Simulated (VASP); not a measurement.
Crystal: Na2Pd (fluorite type).

```
Pd Na
1.0
     0.00000    2.91034    2.91034
     2.91034    0.00000    2.91034
     2.91034    2.91034    0.00000
Pd Na
1 2
Direct
  0.00000 0.00000 0.00000
  0.25000 0.25000 0.25000
  0.75000 0.75000 0.75000
```

Base run:

| Property | Result |
| --- | --- |
| Program | VASP 6.6.1 |
| Functional | r2SCAN |
| Potentials or basis | VASP PAW PBE potentials, release 64 (Pd, Na_pv) |
| Cutoff | 550 eV |
| k mesh | 9 × 9 × 9 |
| Occupations | fermi-dirac, width 0.05 eV |
| Spin | no spin polarisation |

Its results: band gap on the k mesh zero (bands 12 and 13 overlap by 0.40 eV); pressure 25.7 GPa.

Question: The run is repeated on the same cell with these changes: functional from r2SCAN to PBE; cutoff from 550 eV to 500 eV. What comes out?

Answer: Band gap on the k mesh zero (bands 12 and 13 overlap by 0.51 eV); pressure 27.9 GPa.

Caveats: the cell stands under pressure; the PAW data sets were made with another functional, which shifts forces and pressure a little (at least some runs).

Wall time of the runs with 3 atoms in the input: PBE single point, 36 s; r2SCAN single point, 87 s. They ran on one MPI rank of Intel Xeon 8481C. Launch command: `mpirun -np 1 vasp_std > vasp.out`. Each time covers all that its run computed. The hosts were shared with other jobs.
